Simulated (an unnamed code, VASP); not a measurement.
# Ti in VASP and in the unnamed code

```
Ti
1.0
     2.90044    0.00000    0.00000
    -1.45022    2.51185    0.00000
     0.00000    0.00000   24.18198
Ti
5
Direct
  0.66667 0.33333 0.31015
  0.33333 0.66667 0.40507
  0.66667 0.33333 0.50000
  0.33333 0.66667 0.59493
  0.66667 0.33333 0.68985
```

Alike in both runs: task single point; functional r2SCAN; k mesh 12 × 12 × 1; occupations gaussian, width 0.1 eV; no spin polarisation.

|  | VASP | unnamed code |
| --- | --- | --- |
| version | VASP 6.6.1 | unnamed code |
| potentials or method | VASP PAW PBE potentials, release 64 (Ti_sv) | scalar-relativistic, plane waves, PAW |
| plane-wave cutoff (eV) | 440 | 500 |
| valence electrons in the cell | 60 | 60 |

VASP gave:

| Item | Value |
| --- | --- |
| gap on the k mesh at the Fermi level (eV) | none |
| rms of the force components (eV/Å) | 0.281 |

Question: What did the unnamed code give for the same quantities?

Answer: gap on the k mesh at the Fermi level (eV): none; rms of the force components (eV/Å): 0.288.

VASP's potentials were made for PBE, not for r2SCAN. Atom by atom the forces differ by 0.009 eV/Å (rms over components). A gap of «none» marks a metal or a gap that the smearing closes. With one functional, cell and mesh, what is left measures potentials, basis and numerics.

Cost of the runs:

|  | VASP | unnamed code |
| --- | --- | --- |
| wall time | not given | 30 s |
| run on | 1 core | 1 thread |
| processor | Intel Xeon 8259CL | Arm Neoverse V1 |
| launch command | `mpirun -np 1 vasp_std > vasp.out` | `dft run input.yaml --threads 1 --pin off --max-ram 2560MiB --backend cpu --events-out ev --progress --plain --runs-dir out` |

Each run was timed once on a host shared with other jobs, which can slow it. A run may also have computed things that aren't shown. The unnamed code was a development build. These times show the scale of the cost.
